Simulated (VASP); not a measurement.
# MoS2 (v_hb.a) in VASP: single point with PBEsol+D3(BJ)

Aim: the single point of MoS2 (v_hb.a) with PBEsol+D3(BJ).

Program: VASP 6.6.1. These are calculated values, not measurements. Logs are shortened: lines on timing, memory, paths and dates and some standing lists are left out, and cuts for length are marked.

**1. The cell of the first run**

The cell holds a slab with vacuum, 3 atoms: a = 3.124 Å, b = 3.124 Å, c = 24.460 Å, α = 90.00°, β = 90.00°, γ = 120.00°.

**2. Single point, PBEsol+D3(BJ)**

File INCAR:

```
  PREC = Accurate
  ENCUT = 400
  EDIFF = 1E-6
  ISMEAR = 0
  SIGMA = 0.04
  LREAL = False
  LASPH = True
  NELM = 120
  ALGO = Normal
  ISIF = 2
  LWAVE = False
  LCHARG = True
  LDIPOL = True
  IDIPOL = 3
  DIPOL = 0.5 0.5 0.379
  GGA = PS
  IVDW = 12
  LELF = True
  LVHAR = True
  LVACPOTAV = True
  NBANDS = 20
  GGA_COMPAT = False
  NELMDL = -8
```

File KPOINTS:

```
regular mesh
0
Gamma
  12 12 1
```

File POSCAR:

```
MoS2
1.0
    3.1238467834      0.0000000000      0.0000000000
   -1.5619233917      2.7053306720      0.0000000000
    0.0000000000      0.0000000000     24.4600000000
S Mo
2 1
Direct
    0.6666666667      0.3333333333      0.3156808644
    0.6666666667      0.3333333333      0.4431425482
    0.3333333333      0.6666666667      0.3795332974
```

Potentials or basis: VASP PAW PBE potentials, release 64 (S, Mo_sv).

Launch:

```sh
$ cat potpaw_PBE.64/S/POTCAR potpaw_PBE.64/Mo_sv/POTCAR > POTCAR
$ mpirun -np 1 vasp_std > vasp.out
```

OUTCAR:

```text
PREC = Accurate
   ENCUT = 400
   EDIFF = 1E-6
   ISMEAR = 0
   LREAL = False
   LASPH = True
   NELM = 120
   ISIF = 2
   GGA = PS
   IVDW = 12
   NELMDL = -8
 IVDW          = 12

 ion  position               nearest neighbor table
   1  0.667  0.333  0.316-   3 2.39   3 2.39   3 2.39
   2  0.667  0.333  0.443-   3 2.38   3 2.38   3 2.38
   3  0.333  0.667  0.380-   2 2.38   2 2.38   2 2.38   1 2.39   1 2.39   1 2.39

  LATTYP: Found a hexagonal cell.
 ALAT       =     3.1238467834
 C/A-ratio  =     7.8300895326

  Lattice vectors:

 A1 = (   3.1238467834,   0.0000000000,   0.0000000000)
 A2 = (  -1.5619233917,   2.7053306720,   0.0000000000)
 A3 = (   0.0000000000,   0.0000000000,  24.4600000000)

Analysis of symmetry for initial positions (statically):
=====================================================================
 Subroutine PRICEL returns:
 Original cell was already a primitive cell.

 Routine SETGRP: Setting up the symmetry group for a
 hexagonal supercell.

 Subroutine GETGRP returns: Found  6 space group operations
 (whereof  6 operations were pure point group operations)
 out of a pool of 24 trial point group operations.

The static configuration has the point symmetry C_3v.

Analysis of symmetry for dynamics (positions and initial velocities):
=====================================================================
 Subroutine PRICEL returns:
 Original cell was already a primitive cell.

 Routine SETGRP: Setting up the symmetry group for a
 hexagonal supercell.

 Subroutine GETGRP returns: Found  6 space group operations
 (whereof  6 operations were pure point group operations)
 out of a pool of 24 trial point group operations.

The dynamic configuration has the point symmetry C_3v.

 Subroutine INISYM returns: Found  6 space group operations
 (whereof  6 operations are pure point group operations),
 and found     1 'primitive' translations

----------------------------------------------------------------------------------------

                                     Primitive cell

  volume of cell :     206.7124

  direct lattice vectors                    reciprocal lattice vectors
     3.123846783  0.000000000  0.000000000     0.320118133  0.184820290  0.000000000
    -1.561923392  2.705330672  0.000000000     0.000000000  0.369640580  0.000000000
     0.000000000  0.000000000 24.460000000     0.000000000  0.000000000  0.040883074

  length of vectors
     3.123846783  3.123846783 24.460000000     0.369640580  0.369640580  0.040883074

  position of ions in fractional coordinates (direct lattice)
     0.666666667  0.333333333  0.315680864
     0.666666667  0.333333333  0.443142548
     0.333333333  0.666666667  0.379533297

  ion indices of the primitive-cell ions
   primitive index   ion index
                 1           1
                 2           2
                 3           3

----------------------------------------------------------------------------------------

 KPOINTS: regular mesh

Automatic generation of k-mesh.
 Grid dimensions read from file:
 generate k-points for:   12   12    1

 Generating k-lattice:

  Cartesian coordinates                     Fractional coordinates (reciprocal lattice)
     0.026676511  0.015401691  0.000000000     0.083333333  0.000000000  0.000000000
     0.000000000  0.030803382  0.000000000     0.000000000  0.083333333  0.000000000
     0.000000000  0.000000000  0.040883074     0.000000000  0.000000000  1.000000000

  Length of vectors
     0.030803382  0.030803382  0.040883074

  Shift w.r.t. Gamma in fractional coordinates (k-lattice)
     0.000000000  0.000000000  0.000000000

 Subroutine IBZKPT returns following result:
 ===========================================

 Found     19 irreducible k-points:

 Following reciprocal coordinates:
            Coordinates               Weight
  0.000000  0.000000  0.000000      1.000000
  0.083333  0.000000  0.000000      6.000000
  0.166667  0.000000  0.000000      6.000000
  0.250000  0.000000  0.000000      6.000000
  0.333333  0.000000  0.000000      6.000000
  0.416667  0.000000  0.000000      6.000000
[... 11 lines left out ...]
  0.333333  0.250000  0.000000     12.000000
  0.333333  0.333333  0.000000      2.000000
   k-points           NKPTS =     19   k-points in BZ     NKDIM =     19   number of bands    NBANDS=     20
   number of dos      NEDOS =    301   number of ions     NIONS =      3
   total plane-waves  NPLWV =  64000
   dimension x,y,z NGX =    20 NGY =   20 NGZ =  160
   dimension x,y,z NGXF=    40 NGYF=   40 NGZF=  320
   ions per type =               2   1
   NGX,Y,Z   is equivalent  to a cutoff of  10.64, 10.64, 10.87 a.u.
   NGXF,Y,Z  is equivalent  to a cutoff of  21.29, 21.29, 21.75 a.u.
 SYSTEM =  unknown system
   PREC   = accura    normal or accurate (medium, high low for compatibility)
   ISTART =      0    job   : 0-new  1-cont  2-samecut
   ICHARG =      2    charge: 1-file 2-atom 10-const
   ISPIN  =      1    spin polarized calculation?
   LNONCOLLINEAR =      F non collinear calculations
   LSORBIT =      F    spin-orbit coupling
   LASPH  =      T    aspherical Exc in radial PAW
   ENCUT  =  400.0 eV  29.40 Ry    5.42 a.u.   5.09  5.09 39.89*2*pi/ulx,y,z
   NELM   =    120;   NELMIN=  2; NELMDL= -8     # of ELM steps
   EDIFF  = 0.1E-05   stopping-criterion for ELM
   LREAL  =      F    real-space projection
   EDIFFG = 0.1E-04   stopping-criterion for IOM
   NSW    =      0    number of steps for IOM
   IBRION =     -1    ionic relax: 0-MD 1-quasi-New 2-CG
   NFREE  =      0    steps in history (QN), initial steepest desc. (CG)
   ISIF   =      2    stress and relaxation
   ISYM   =      2    0-nonsym 1-usesym 2-fastsym
   POTIM  = 0.5000    time-step for ionic-motion
   TEBEG  =    0.0;   TEEND  =   0.0 temperature during run
   PSTRESS=    0.0 pullay stress
   NELECT =      26.0000    total number of electrons
   NUPDOWN=      -1.0000    fix difference up-down
   EMIN   =  10.00;   EMAX   =-10.00  energy-range for DOS
   EFERMI =   0.00;   METHOD = LEGACY
   ISMEAR =     0;   SIGMA  =   0.04  broadening in eV -4-tet -1-fermi 0-gaus
   EFERMI_NEDOS =   21; number of points for ismear=-14 and -15
   IALGO  =     38    algorithm
   IMIX   =      4    mixing-type and parameters
     AMIX     =   0.40;   BMIX     =  1.00
     AMIX_MAG =   1.60;   BMIX_MAG =  1.00
  volume/ion in A,a.u.               =      68.90       464.99
  Fermi-wavevector in a.u.,A,eV,Ry     =   0.820245  1.550039  9.154033  0.672802
  Thomas-Fermi vector in A             =   1.931193
   LORBIT       =      0    0 simple, 1 ext, 2 COOP (PROOUT), +10 PAW based schemes
   GGA     = PS    functional components
   LHFCALC =     F    Hartree Fock is set to
   AEXX    =    0.0000 exact exchange contribution
   IVDW    =    12    specifies the selected vdW correction
   LEPSILON=     F    determine dielectric tensor
   LRPA    =     F    only Hartree local field effects (RPA)
 non-spin polarized calculation
 Gauss-broadening in eV      SIGMA  =   0.04
  energy-cutoff  :      400.00
  volume of cell :      206.71
 maximum number of plane-waves:      3779
   NGX = 11   NGY = 11   NGZ = 79

 dipolmoment           0.000000      0.000000     -0.000061 electrons x Angstroem

 number of electron      26.0000004 magnetization

 dipolmoment           0.000000      0.000000      0.000232 electrons x Angstroem

 Free energy of the ion-electron system (eV)
  ---------------------------------------------------
  ext. energy  EPLUGINS =         0.00000000
  ---------------------------------------------------
  free energy    TOTEN  =       -23.41934521 eV

  energy without entropy =      -23.41934521  energy(sigma->0) =      -23.41934521

 E-fermi :  -2.3057     XC(G=0):  -3.1972

 val. band max:       -2.6435806634   @ k =   0.3333   0.3333   0.0000
 cond. band min:      -0.7758241156   @ k =   0.3333   0.3333   0.0000
 fundamental gap:      1.8677565478
 Fermi energy:        -2.3057317834

 k-point     1 :       0.0000    0.0000    0.0000
  band No.  band energies     occupation
      1     -63.3211      2.00000
      2     -37.5505      2.00000
      3     -37.2643      2.00000
      4     -37.2643      2.00000
      5     -16.9317      2.00000
      6     -15.5603      2.00000
[... 12 lines left out ...]
     19       2.9935      0.00000
     20       3.4571      0.00000

 k-point     2 :       0.0833    0.0000    0.0000
  band No.  band energies     occupation
      1     -63.3179      2.00000
      2     -37.5443      2.00000
      3     -37.2958      2.00000
      4     -37.2714      2.00000
      5     -16.8193      2.00000
      6     -15.5143      2.00000
[... 12 lines left out ...]
     19       3.1348      0.00000
     20       3.6223      0.00000

 k-point     3 :       0.1667    0.0000    0.0000
  band No.  band energies     occupation
      1     -63.3089      2.00000
      2     -37.5272      2.00000
      3     -37.3816      2.00000
      4     -37.2909      2.00000
      5     -16.4990      2.00000
      6     -15.3833      2.00000
[... 12 lines left out ...]
     19       3.5480      0.00000
     20       4.0512      0.00000

 k-point     4 :       0.2500    0.0000    0.0000
  band No.  band energies     occupation
      1     -63.2967      2.00000
      2     -37.5038      2.00000
      3     -37.4971      2.00000
      4     -37.3173      2.00000
      5     -16.0229      2.00000
      6     -15.1902      2.00000
[... 314 lines left out ...]
 k-point    18 :       0.3333    0.2500    0.0000
  band No.  band energies     occupation
      1     -63.2677      2.00000
      2     -37.6436      2.00000
      3     -37.5033      2.00000
      4     -37.4478      2.00000
      5     -14.6279      2.00000
      6     -14.5957      2.00000
[... 12 lines left out ...]
     19       5.6814      0.00000
     20       6.7528      0.00000

 k-point    19 :       0.3333    0.3333    0.0000
  band No.  band energies     occupation
      1     -63.2661      2.00000
      2     -37.6092      2.00000
      3     -37.5569      2.00000
      4     -37.4447      2.00000
      5     -14.5520      2.00000
      6     -14.5341      2.00000
[... 12 lines left out ...]
     19       4.9948      0.00000
     20       7.0440      0.00000

------------------------ aborting loop because EDIFF is reached ----------------------------------------

 Edisp (eV)   -0.74711

 E8    (eV) :    -0.4898

  FORCE on cell =-STRESS in cart. coord.  units (eV):
  Direction    XX          YY          ZZ          XY          YZ          ZX
  --------------------------------------------------------------------------------------
  -------------------------------------------------------------------------------------
  Total      -0.23970    -0.23970     0.06159     0.00000     0.00000     0.00000
  in kB      -1.85783    -1.85783     0.47738     0.00000     0.00000     0.00000
  external pressure =       -1.08 kB  Pullay stress =        0.00 kB

 VOLUME and BASIS-vectors are now :
 -----------------------------------------------------------------------------
  energy-cutoff  :      400.00
  volume of cell :      206.71
      direct lattice vectors                 reciprocal lattice vectors
     3.123846783  0.000000000  0.000000000     0.320118133  0.184820290  0.000000000
    -1.561923392  2.705330672  0.000000000     0.000000000  0.369640580  0.000000000
     0.000000000  0.000000000 24.460000000     0.000000000  0.000000000  0.040883074

 POSITION                                       TOTAL-FORCE (eV/Angst)
 -----------------------------------------------------------------------------------
      1.56192      0.90178      7.72155        -0.000000      0.000000     -0.009120
      1.56192      0.90178     10.83927        -0.000000      0.000000      0.105161
     -0.00000      1.80355      9.28338         0.000000     -0.000000     -0.096040
 -----------------------------------------------------------------------------------
    total drift:                                0.000001     -0.000000      0.000319

  FREE ENERGIE OF THE ION-ELECTRON SYSTEM (eV)
  ---------------------------------------------------
  free  energy   TOTEN  =       -24.1664517370 eV

  energy  without entropy=      -24.1664517370  energy(sigma->0) =      -24.16645174

 vacuum level on the upper side and lower side of the slab         3.283         3.278
```

Run time: 2.2 min. Hardware: 1 thread of AMD EPYC 7R13, shared host; peak memory 0.23 GiB.

What came out:

* Free energy: -24.1665 eV
* Largest force: 0.105 eV/Å
* Band gap on the k mesh: 1.87 eV, direct
* Dispersion energy per atom: -0.249 eV

Forces in eV/Å, atoms in the order of the input:
```
S    0.000  0.000 -0.009
S    0.000  0.000  0.105
Mo   0.000  0.000 -0.096
```

Caveat: the PAW data sets were made with another functional, which shifts forces and pressure a little.
